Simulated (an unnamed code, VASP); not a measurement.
## Two plane-wave programs on Tl

```
CELL_PARAMETERS angstrom
-1.89611 1.89611 1.89611
1.89611 -1.89611 1.89611
1.89611 1.89611 -1.89611
ATOMIC_POSITIONS crystal
Tl 0.00000 0.00000 0.00000
```

Alike in both runs: functional LDA; k mesh 14 × 14 × 14; occupations fermi-dirac, width 0.1 eV; no spin polarisation.

The unnamed code relaxed the structure, and its values are those at the end. VASP's run is a single point on that final structure, the one shown.

```csv
,VASP,unnamed code
version,VASP 6.6.1,unnamed code
potentials or method,"VASP PAW LDA potentials, release 64 (Tl_d)","PAW with the unnamed code's default frozen-core files, scalar-relativistic"
plane-wave cutoff (eV),520,420
valence electrons in the cell,13,13
```

The unnamed code gave:

```
pressure (GPa) : 0.0
```

**Question.** Which values does VASP return?

**Answer.** Pressure (GPa): 0.1.

LDA's correlation is that of Perdew and Zunger in VASP and of Perdew and Wang (1992) in the unnamed code.

Spin-orbit coupling is off throughout.

Cost of the runs:

- unnamed code: 3.7 s of wall time on 1 thread of an Arm Neoverse V1, started by `dft run input.yaml --threads 1 --pin off --max-ram 2048MiB --backend cpu --events-out ev --progress --plain --runs-dir out`.

Each time is that of a single run on a shared host, so it is rough. The unnamed code's time covers its whole relaxation, of 2 steps. The unnamed code was a development build. These times show the scale of the cost.
